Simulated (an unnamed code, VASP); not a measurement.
**Co in VASP and in the unnamed code**

File POSCAR:

```
Co
1.0
    0.0000000000      2.5205007020      2.5205007020
    2.5205007020      0.0000000000      2.5205007020
    2.5205007020      2.5205007020      0.0000000000
Co
2
Direct
    0.0000000000      0.0000000000      0.0000000000
    0.2500000000      0.2500000000      0.2500000000
```

The input INCAR.step1:

```
PREC = Accurate
ENCUT = 600
ISMEAR = 0
SIGMA = 0.1
LREAL = False
LASPH = True
NELM = 150
ISPIN = 2
MAGMOM = 2.1 2.1
LMAXMIX = 4
GGA = PE
ALGO = Normal
EDIFF = 1E-4
LWAVE = True
LCHARG = False
```

INCAR.step2

```
PREC = Accurate
ENCUT = 600
EDIFF = 1E-7
ISMEAR = 0
SIGMA = 0.1
LREAL = False
LASPH = True
NELM = 150
ALGO = Normal
ISIF = 3
LWAVE = False
LCHARG = False
ISPIN = 2
MAGMOM = 2.1 2.1
LORBIT = 11
LMAXMIX = 4
METAGGA = R2SCAN
LMIXTAU = True
IBRION = 2
NSW = 80
EDIFFG = -0.01
ISTART = 1
```

The input KPOINTS:

```
regular mesh
0
Gamma
  14 14 14
```

Input for the unnamed code:

```yaml
crystal:
  lattice:
    - [0.0, 2.520500702, 2.520500702]
    - [2.520500702, 0.0, 2.520500702]
    - [2.520500702, 2.520500702, 0.0]
  atoms:
    - { symbol: Co, position: [0.0, 0.0, 0.0], spin: 2.1 }
    - { symbol: Co, position: [0.25, 0.25, 0.25], spin: 2.1 }
basis:
  ecutwfc: 500
kpoints:
  mp_grid: { grid: [14, 14, 14] }
hamiltonian:
  xc: r2scan
scf:
  occupations: { method: gaussian, width: 0.1 }
output:
  forces: true
  stress: true
  eigenvalues: true
  populations: true
magnetization:
  spin_polarized: true
relax:
  adjacent_minimum: "off"
  f_tol: 0.01
  max_steps: 60
  cell: { stress_tol: 0.1 }
```

Alike in both runs: task relaxation of cell and atoms; functional r2SCAN; k mesh 14 × 14 × 14; occupations gaussian, width 0.1 eV; collinear spin.

|  | VASP | unnamed code |
| --- | --- | --- |
| version | VASP 6.6.1 | unnamed code |
| potentials or method | VASP PAW PBE potentials, release 64 (Co) | scalar-relativistic, plane waves, PAW |
| plane-wave cutoff (eV) | 600 | 500 |
| valence electrons in the cell | 18 | 34 |

```tsv
	VASP	unnamed code	unnamed code less VASP
gap on the k mesh at the Fermi level, each at its own relaxed structure (eV)	none	none	-
net moment per atom (μB)	1.84	1.84	+0.007
size of the moment on the site where the two differ most (μB)	1.84	1.92	+0.077
relaxed volume (Å³/atom)	15.88	15.96	+0.079
relaxed length of the cell vector where the two differ most in proportion (Å)	3.555	3.560	+0.0059
```

VASP's potentials were made for PBE, not for r2SCAN. Site moments also hang on the region over which each program counts them. A gap of «none» marks a metal or a gap that the smearing closes. VASP's potentials hold 18 valence electrons a cell and the unnamed code's 34, so a difference there can come from the potentials and not from the codes.

Cost of the runs:

- unnamed code: 40 s of wall time on 1 thread of an AMD EPYC 9R45 (Zen 5), started by `dft run input.yaml --threads 1 --pin off --max-ram 2560MiB --backend cpu --events-out ev --progress --plain --runs-dir out`.

Each run was timed once on a host shared with other jobs, which can slow it. The unnamed code's time covers its whole relaxation, of 4 steps. The unnamed code was a development build.
